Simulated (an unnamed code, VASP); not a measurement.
One calculation of BiTe, two programs

File INCAR:

```
ALGO = Normal
EDIFF = 1E-7
ENCUT = 520
GGA = PS
ISIF = 2
ISMEAR = 0
LASPH = True
LCHARG = False
LREAL = False
LWAVE = False
NBANDS = 18
NELM = 100
PREC = Accurate
SIGMA = 0.15
```

File KPOINTS:

```
k-points
0
Gamma
  16 16 16
```

File POSCAR:

```
BiTe
1.0
    0.0000000000      2.7776872498      3.1971538327
    3.6166204156      0.0000000000      3.1971538327
    3.6166204156      2.7776872498      0.0000000000
Bi Te
1 1
Direct
    0.0000000000      0.0000000000      0.0000000000
    0.5000000000      0.5000000000      0.5000000000
```

Input for the unnamed code:

```yaml
crystal:
  lattice:
    - [0.0, 2.7776872498, 3.1971538327]
    - [3.6166204156, 0.0, 3.1971538327]
    - [3.6166204156, 2.7776872498, 0.0]
  atoms:
    - { symbol: Bi, position: [0.0, 0.0, 0.0] }
    - { symbol: Te, position: [0.5, 0.5, 0.5] }
basis:
  ecutwfc: 420
kpoints:
  mp_grid: { grid: [16, 16, 16] }
hamiltonian:
  xc: pbesol
scf:
  occupations: { method: gaussian, width: 0.15 }
output:
  forces: true
  stress: true
  eigenvalues: true
```

Change from the starting cell: strain +0.1312 x Voigt [1, -1, 0, 0, 0, 0], atoms carried along.

Alike in both runs: task single point; functional PBEsol; k mesh 16 × 16 × 16; occupations gaussian, width 0.15 eV; no spin polarisation.

|  | VASP | unnamed code |
| --- | --- | --- |
| version | VASP 6.6.1 | unnamed code |
| potentials or method | VASP PAW PBE potentials, release 64 (Bi_d, Te) | scalar-relativistic, plane waves, PAW |
| plane-wave cutoff (eV) | 520 | 420 |
| valence electrons in the cell | 21 | 31 |

```tsv
	VASP	unnamed code	unnamed code less VASP
gap on the k mesh at the Fermi level (eV)	none	none	-
pressure (GPa)	7.8	7.8	+0.01
traceless stress, the component that is largest in VASP (GPa)	20.65	20.61	-0.036
```

VASP's potentials were made for PBE, not for PBEsol. A gap of «none» marks a metal or a gap that the smearing closes. VASP's potentials hold 21 valence electrons a cell and the unnamed code's 31, so a difference there can come from the potentials and not from the codes.

Spin-orbit coupling is off throughout.

How long it took:

- unnamed code: 42 s of wall time on 1 thread of an Arm Neoverse V1, started by `dft run input.yaml --threads 1 --pin off --max-ram 2560MiB --backend cpu --events-out ev --progress --plain --runs-dir out`.

Each time is that of a single run on a host shared with other jobs, which can slow it. A run may also have computed things that aren't shown. The unnamed code was a development build.
